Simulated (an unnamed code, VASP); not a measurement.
## Ge8Pt9 in VASP and in the unnamed code

```
Ge Pt
1.0
    -1.95799    0.09668   -6.27170
     7.10471   -0.29744    0.19539
     0.31399   -6.90465    0.02644
Ge Pt
8 9
Cartesian
  0.0539 -0.0937 -5.3301
  5.6655 -0.4677 -0.0880
  0.1274 -3.8129 -5.9470
  3.3448 -3.2710 -6.0563
  -0.1882 -4.6118 -3.0177
  3.6033 -5.3684 -2.6385
  4.8628 -1.8255 -2.7120
  1.8282 -1.9494 -2.5156
  6.9654 -5.1050 -0.3754
  3.9451 -5.5440 -0.2237
  0.5652 -1.9293 -0.2829
  3.4891 -1.7461 -0.4949
  5.2916 -6.7395 -4.1909
  2.2189 -0.1486 -4.1618
  -0.1086 -0.2215 -2.4458
  5.0382 -3.8370 -4.0802
  2.0014 -3.9295 -3.9840
```

Alike in both runs: functional PBE; k mesh 4 × 3 × 3; occupations gaussian, width 0.1 eV; no spin polarisation.

The unnamed code relaxed the structure, and its values are those at the end. VASP's run is a single point on that final structure, the one shown.

|  | VASP | unnamed code |
| --- | --- | --- |
| version | VASP 6.6.1 | unnamed code |
| potentials or method | VASP PAW PBE potentials, release 64 (Ge_d, Pt) | scalar-relativistic, plane waves, PAW |
| plane-wave cutoff (eV) | 500 | 420 |
| valence electrons in the cell | 202 | 274 |

|  | VASP | unnamed code | unnamed code less VASP |
| --- | --- | --- | --- |
| gap on the k mesh at the Fermi level (eV) | none | none | - |
| pressure (GPa) | 0.0 | 0.0 | +0.03 |
| rms of the force components (eV/Å) | 0.015 | 0.015 | +0.0002 |

A gap of «none» marks a metal or a gap that the smearing closes. VASP's potentials hold 202 valence electrons a cell and the unnamed code's 274, so a difference there can come from the potentials and not from the codes.

Spin-orbit coupling is off throughout.

How long it took:

- unnamed code: 88 s of wall time on 4 threads of an Intel Xeon 6975P-C (Granite Rapids), started by `dft run input.yaml --threads 4 --pin off --max-ram 9216MiB --backend cpu --events-out ev --progress --plain --runs-dir out`.

Each time is that of a single run on a shared host, so it is rough. The unnamed code's time covers its whole relaxation, of 6 steps. The unnamed code was a development build.
